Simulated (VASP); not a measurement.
# K2MnRu2 (Ibam) in VASP: single point with PBE

Aim: the single point of K2MnRu2 with PBE.

Everything below comes from runs of VASP 6.6.1. Logs are shortened: lines on timing, memory, paths and dates and some standing lists are left out, and cuts for length are marked.

**1. The cell of the first run**

Symmetry: Ibam, No. 72, orthorhombic system. The conventional cell has a = 6.641 Å, b = 12.105 Å, c = 5.919 Å, α = 90.00°, β = 90.00°, γ = 90.00°. Within 3.1 Å of Mn (site symmetry 222) lie 4 Ru at 2.33 Å and 2 Mn at 2.96 Å. Ru (site symmetry m) has 2 Mn at 2.33 Å and 5 K at 3.02 to 3.20 Å within 3.3 Å. Within 4.2 Å of K (site symmetry m) lie 6 Ru at 3.02 to 3.63 Å and 2 Mn at 3.26 Å and 7 K at 3.61 to 4.14 Å.

**2. Single point, PBE**

INCAR

```
SYSTEM = K2MnRu2
PREC     = Accurate       ! precision mode
ENCUT    = 500            ! plane-wave cutoff, eV
EDIFF    = 1E-6           ! SCF threshold, eV
ISMEAR   = 0              ! smearing method
SIGMA    = 0.0138         ! smearing width, eV
LREAL    = .False.        ! projectors in reciprocal space
LASPH    = .True.         ! aspherical terms in the spheres
NELM     = 120            ! most SCF steps
ALGO     = Normal         ! electronic algorithm
ISIF     = 2              ! what is computed and relaxed
LWAVE    = .False.        ! write WAVECAR
LCHARG   = .True.         ! write CHGCAR
GGA      = PE             ! functional
LELF     = .True.         ! ELF
LVHAR    = .True.       
NBANDS   = 70             ! bands
GGA_COMPAT= .False.
```

KPOINTS

```
regular mesh
0
Gamma
  5 5 5
  0 0 0
```

POSCAR

```
K2MnRu2
1.0
    0.0000000000      0.0000000000      5.9192540000
    6.6406010000      0.0000000000      0.0000000000
    3.3203000000      6.0524110000     -2.9596270000
Mn Ru K
2 4 4
Direct
    0.2500000000      0.0000000000      0.0000000000
    0.7500000000      0.0000000000      0.0000000000
    0.8965000000      0.2988000000      0.7930000000
    0.1035000000      0.7012000000      0.2070000000
    0.6035000000      0.0918000000      0.2070000000
    0.3965000000      0.9082000000      0.7930000000
    0.1478000000      0.1972000000      0.2956000000
    0.8522000000      0.8028000000      0.7044000000
    0.3522000000      0.4928000000      0.7044000000
    0.6478000000      0.5072000000      0.2956000000
```

Potentials or basis: VASP PAW PBE potentials, release 64 (Mn_pv, Ru_pv, K_sv).

Started as:

```bash
> cat potpaw_PBE.64/Mn_pv/POTCAR potpaw_PBE.64/Ru_pv/POTCAR potpaw_PBE.64/K_sv/POTCAR > POTCAR
> mpirun -np 1 vasp_std > vasp.out
```

OUTCAR:

```text
SYSTEM = K2MnRu2
   PREC = Accurate
   ENCUT = 500
   EDIFF = 1E-6
   ISMEAR = 0
   LREAL = .False.
   LASPH = .True.
   NELM = 120
   ISIF = 2
   GGA = PE

 ion  position               nearest neighbor table
   1  0.250  0.000  0.000-   5 2.33   6 2.33   3 2.33   4 2.33   2 2.96   2 2.96   8 3.26   7 3.26
                            10 3.26   9 3.26
   2  0.750  0.000  0.000-   6 2.33   5 2.33   4 2.33   3 2.33   1 2.96   1 2.96   7 3.26   8 3.26
                             9 3.26  10 3.26
   3  0.897  0.299  0.793-   1 2.33   2 2.33  10 3.02   8 3.10   9 3.17   9 3.17   7 3.20
   4  0.103  0.701  0.207-   2 2.33   1 2.33   9 3.02   7 3.10  10 3.17  10 3.17   8 3.20
   5  0.603  0.092  0.207-   1 2.33   2 2.33   8 3.02  10 3.10   7 3.17   7 3.17   9 3.20
   6  0.397  0.908  0.793-   2 2.33   1 2.33   7 3.02   9 3.10   8 3.17   8 3.17  10 3.20
   7  0.148  0.197  0.296-   6 3.02   4 3.10   5 3.17   5 3.17   3 3.20   2 3.26   1 3.26  10 3.61
                            10 3.61
   8  0.852  0.803  0.704-   5 3.02   3 3.10   6 3.17   6 3.17   4 3.20   1 3.26   2 3.26   9 3.61
                             9 3.61
   9  0.352  0.493  0.704-   4 3.02   6 3.10   3 3.17   3 3.17   5 3.20   2 3.26   1 3.26   8 3.61
                             8 3.61
  10  0.648  0.507  0.296-   3 3.02   5 3.10   4 3.17   4 3.17   6 3.20   1 3.26   2 3.26   7 3.61
                             7 3.61

  LATTYP: Found a body centered orthorhombic cell.
 ALAT       =     5.9192540000
 B/A-ratio  =     1.1218645120
 C/A-ratio  =     2.0449911425

  Lattice vectors:

 A1 = (   3.3203010000,  -6.0524110000,   2.9596270000)
 A2 = (  -3.3203000000,  -6.0524110000,  -2.9596270000)
 A3 = (   3.3203000000,   6.0524110000,  -2.9596270000)

Analysis of symmetry for initial positions (statically):
=====================================================================
 Subroutine PRICEL returns:
 Original cell was already a primitive cell.

 Routine SETGRP: Setting up the symmetry group for a
 body centered orthorhombic supercell.

 Subroutine GETGRP returns: Found  8 space group operations
 (whereof  4 operations were pure point group operations)
 out of a pool of  8 trial point group operations.

The static configuration has the point symmetry C_2h.
 The point group associated with its full space group is D_2h.

Analysis of symmetry for dynamics (positions and initial velocities):
=====================================================================
 Subroutine PRICEL returns:
 Original cell was already a primitive cell.

 Routine SETGRP: Setting up the symmetry group for a
 body centered orthorhombic supercell.

 Subroutine GETGRP returns: Found  8 space group operations
 (whereof  4 operations were pure point group operations)
 out of a pool of  8 trial point group operations.

The dynamic configuration has the point symmetry C_2h.
 The point group associated with its full space group is D_2h.

 Subroutine INISYM returns: Found  8 space group operations
 (whereof  4 operations are pure point group operations),
 and found     1 'primitive' translations

----------------------------------------------------------------------------------------

                                     Primitive cell

  volume of cell :     237.9046

  direct lattice vectors                    reciprocal lattice vectors
     0.000000000  0.000000000  5.919254000     0.000000000  0.082611706  0.168940208
     6.640601000  0.000000000  0.000000000     0.150588780 -0.082611694  0.000000000
     3.320300000  6.052411000 -2.959627000     0.000000000  0.165223413  0.000000000

  length of vectors
     5.919254000  6.640601000  7.511022765     0.188057140  0.171760509  0.165223413

  position of ions in fractional coordinates (direct lattice)
     0.250000000  0.000000000  0.000000000
     0.750000000  0.000000000  0.000000000
     0.896500000  0.298800000  0.793000000
     0.103500000  0.701200000  0.207000000
     0.603500000  0.091800000  0.207000000
     0.396500000  0.908200000  0.793000000
     0.147800000  0.197200000  0.295600000
     0.852200000  0.802800000  0.704400000
     0.352200000  0.492800000  0.704400000
     0.647800000  0.507200000  0.295600000

  ion indices of the primitive-cell ions
   primitive index   ion index
                 1           1
                 2           2
                 3           3
                 4           4
                 5           5
                 6           6
                 7           7
                 8           8
                 9           9
                10          10

----------------------------------------------------------------------------------------

 KPOINTS: regular mesh

Automatic generation of k-mesh.
 Grid dimensions read from file:
 generate k-points for:    5    5    5

 Generating k-lattice:

  Cartesian coordinates                     Fractional coordinates (reciprocal lattice)
     0.000000000  0.016522341  0.033788042     0.200000000  0.000000000  0.000000000
     0.030117756 -0.016522339  0.000000000     0.000000000  0.200000000  0.000000000
     0.000000000  0.033044683  0.000000000     0.000000000  0.000000000  0.200000000

  Length of vectors
     0.037611428  0.034352102  0.033044683

  Shift w.r.t. Gamma in fractional coordinates (k-lattice)
     0.000000000  0.000000000  0.000000000

 Subroutine IBZKPT returns following result:
 ===========================================

 Found     27 irreducible k-points:

 Following reciprocal coordinates:
            Coordinates               Weight
  0.000000  0.000000  0.000000      1.000000
  0.200000  0.000000  0.000000      4.000000
  0.400000  0.000000  0.000000      4.000000
  0.000000  0.200000 -0.000000      4.000000
  0.200000  0.200000 -0.000000      4.000000
  0.400000  0.200000 -0.000000      8.000000
[... 16 lines left out ...]
  0.200000 -0.200000  0.200000      8.000000
  0.400000 -0.200000  0.200000      4.000000
 [... further k-points ...]
   k-points           NKPTS =     27   k-points in BZ     NKDIM =     27   number of bands    NBANDS=     70
   number of dos      NEDOS =    301   number of ions     NIONS =     10
   total plane-waves  NPLWV = 129024
   dimension x,y,z NGX =    48 NGY =   48 NGZ =   56
   dimension x,y,z NGXF=    96 NGYF=   96 NGZF=  112
   ions per type =               2   4   4
   NGX,Y,Z   is equivalent  to a cutoff of  13.48, 12.02, 12.39 a.u.
   NGXF,Y,Z  is equivalent  to a cutoff of  26.96, 24.03, 24.79 a.u.
 SYSTEM =  K2MnRu2
   PREC   = accura    normal or accurate (medium, high low for compatibility)
   ISTART =      0    job   : 0-new  1-cont  2-samecut
   ICHARG =      2    charge: 1-file 2-atom 10-const
   ISPIN  =      1    spin polarized calculation?
   LNONCOLLINEAR =      F non collinear calculations
   LSORBIT =      F    spin-orbit coupling
   LASPH  =      T    aspherical Exc in radial PAW
   ENCUT  =  500.0 eV  36.75 Ry    6.06 a.u.  10.79 12.11 13.69*2*pi/ulx,y,z
   NELM   =    120;   NELMIN=  2; NELMDL= -5     # of ELM steps
   EDIFF  = 0.1E-05   stopping-criterion for ELM
   LREAL  =      F    real-space projection
   EDIFFG = 0.1E-04   stopping-criterion for IOM
   NSW    =      0    number of steps for IOM
   IBRION =     -1    ionic relax: 0-MD 1-quasi-New 2-CG
   NFREE  =      0    steps in history (QN), initial steepest desc. (CG)
   ISIF   =      2    stress and relaxation
   ISYM   =      2    0-nonsym 1-usesym 2-fastsym
   POTIM  = 0.5000    time-step for ionic-motion
   TEBEG  =    0.0;   TEEND  =   0.0 temperature during run
   PSTRESS=    0.0 pullay stress
   NELECT =     118.0000    total number of electrons
   NUPDOWN=      -1.0000    fix difference up-down
   EMIN   =  10.00;   EMAX   =-10.00  energy-range for DOS
   EFERMI =   0.00;   METHOD = LEGACY
   ISMEAR =     0;   SIGMA  =   0.01  broadening in eV -4-tet -1-fermi 0-gaus
   EFERMI_NEDOS =   21; number of points for ismear=-14 and -15
   IALGO  =     38    algorithm
   IMIX   =      4    mixing-type and parameters
     AMIX     =   0.40;   BMIX     =  1.00
     AMIX_MAG =   1.60;   BMIX_MAG =  1.00
  volume/ion in A,a.u.               =      23.79       160.55
  Fermi-wavevector in a.u.,A,eV,Ry     =   1.295889  2.448876 22.848660  1.679329
  Thomas-Fermi vector in A             =   2.427380
   LORBIT       =      0    0 simple, 1 ext, 2 COOP (PROOUT), +10 PAW based schemes
   GGA     = PE    functional components
   LHFCALC =     F    Hartree Fock is set to
   AEXX    =    0.0000 exact exchange contribution
   IVDW    =     0    specifies the selected vdW correction
   LEPSILON=     F    determine dielectric tensor
   LRPA    =     F    only Hartree local field effects (RPA)
 non-spin polarized calculation
 Gauss-broadening in eV      SIGMA  =   0.01
  energy-cutoff  :      500.00
  volume of cell :      237.90
 maximum number of plane-waves:      6058
 NGX is ok and might be reduce to    48
   NGX = 21   NGY = 25   NGZ = 27

 number of electron     117.9999993 magnetization

 Free energy of the ion-electron system (eV)
  ---------------------------------------------------
  ext. energy  EPLUGINS =         0.00000000
  ---------------------------------------------------
  free energy    TOTEN  =       -46.38950156 eV

  energy without entropy =      -46.38735606  energy(sigma->0) =      -46.38842881

 E-fermi :   3.9009     XC(G=0):  -9.6900

 val. band max:        3.8981411838   @ k =   0.2000   0.4000  -0.0000
 cond. band min:       3.9052532081   @ k =   0.4000   0.0000   0.0000
 fundamental gap:      0.0071120243
 Fermi energy:         3.9008515202

 k-point     1 :       0.0000    0.0000    0.0000
  band No.  band energies     occupation
      1     -44.6436      2.00000
      2     -44.6389      2.00000
      3     -44.6326      2.00000
      4     -44.6281      2.00000
      5     -44.5657      2.00000
      6     -44.4861      2.00000
[... 62 lines left out ...]
     69       5.1516      0.00000
     70       5.9982      0.00000
[... 1677 lines left out ...]
     69       5.5003      0.00000
     70       5.9102      0.00000

 [... further k-points ...]

------------------------ aborting loop because EDIFF is reached ----------------------------------------

  FORCE on cell =-STRESS in cart. coord.  units (eV):
  Direction    XX          YY          ZZ          XY          YZ          ZX
  --------------------------------------------------------------------------------------
  -------------------------------------------------------------------------------------
  Total       -0.8076014      0.6649144      0.2961306     -0.0000001      0.0000000      0.0000000
  in kB       -5.4388220      4.4778912      1.9943025     -0.0000004      0.0000000      0.0000000
  external PRESSURE =       0.3444572 kB  Pullay stress =       0.0000000 kB

 VOLUME and BASIS-vectors are now :
 -----------------------------------------------------------------------------
  energy-cutoff  :      500.00
  volume of cell :      237.90
      direct lattice vectors                 reciprocal lattice vectors
     0.000000000  0.000000000  5.919254000     0.000000000  0.082611706  0.168940208
     6.640601000  0.000000000  0.000000000     0.150588780 -0.082611694  0.000000000
     3.320300000  6.052411000 -2.959627000     0.000000000  0.165223413  0.000000000

 POSITION                                       TOTAL-FORCE (eV/Angst)
 -----------------------------------------------------------------------------------
      0.00000      0.00000      1.47981         0.000000      0.000000      0.000000
      0.00000      0.00000      4.43944         0.000000      0.000000     -0.000000
      4.61721      4.79956      2.95963        -2.388969      2.061856     -0.000000
      5.34369      1.25285     -0.00000         2.388969     -2.061856      0.000000
      1.29691      1.25285      2.95963        -2.388968     -2.061856      0.000000
      8.66399      4.79956      0.00000         2.388968      2.061856     -0.000000
      2.29101      1.78909     -0.00000        -0.021014     -0.091988      0.000000
      7.66989      4.26332      2.95963         0.021014      0.091988     -0.000000
      5.61131      4.26332      0.00000        -0.021014      0.091988     -0.000000
      4.34959      1.78909      2.95963         0.021014     -0.091988      0.000000
 -----------------------------------------------------------------------------------
    total drift:                                0.000000      0.000000     -0.000000

  FREE ENERGIE OF THE ION-ELECTRON SYSTEM (eV)
  ---------------------------------------------------
  free  energy   TOTEN  =       -46.3895015572 eV

  energy  without entropy=      -46.3873560595  energy(sigma->0) =      -46.38842881
```

It took 21 min on 1 thread of Intel Xeon 8259CL, shared host; peak memory 0.57 GiB.

What came out:

```
Free energy            : -46.3895 eV
Pressure               : 0.0 GPa
Largest force          : 3.156 eV/Å
Band gap on the k mesh : zero (bands 59 and 60 overlap by 0.25 eV)
```

Forces on the atoms (eV/Å):
```
Mn   0.000  0.000  0.000
Mn   0.000  0.000  0.000
Ru  -2.389  2.062  0.000
Ru   2.389 -2.062  0.000
Ru  -2.389 -2.062  0.000
Ru   2.389  2.062  0.000
K   -0.021 -0.092  0.000
K    0.021  0.092  0.000
K   -0.021  0.092  0.000
K    0.021 -0.092  0.000
```

Levels at points of the mesh, in eV from the Fermi level:
| k point | band 57 | band 58 | band 59 | band 60 | band 61 | band 62 |
| --- | --- | --- | --- | --- | --- | --- |
| (0.00, 0.00, 0.00) | -0.38 | -0.25 | -0.04 | 0.11 | 0.22 | 0.42 |

Caveat: the run has no spin polarisation; forces of over 1 eV/Å act on the atoms, so gaps and moduli don't describe the material at rest. Spin polarisation is off, so any magnetic state and its effect on volume and gap are missing.
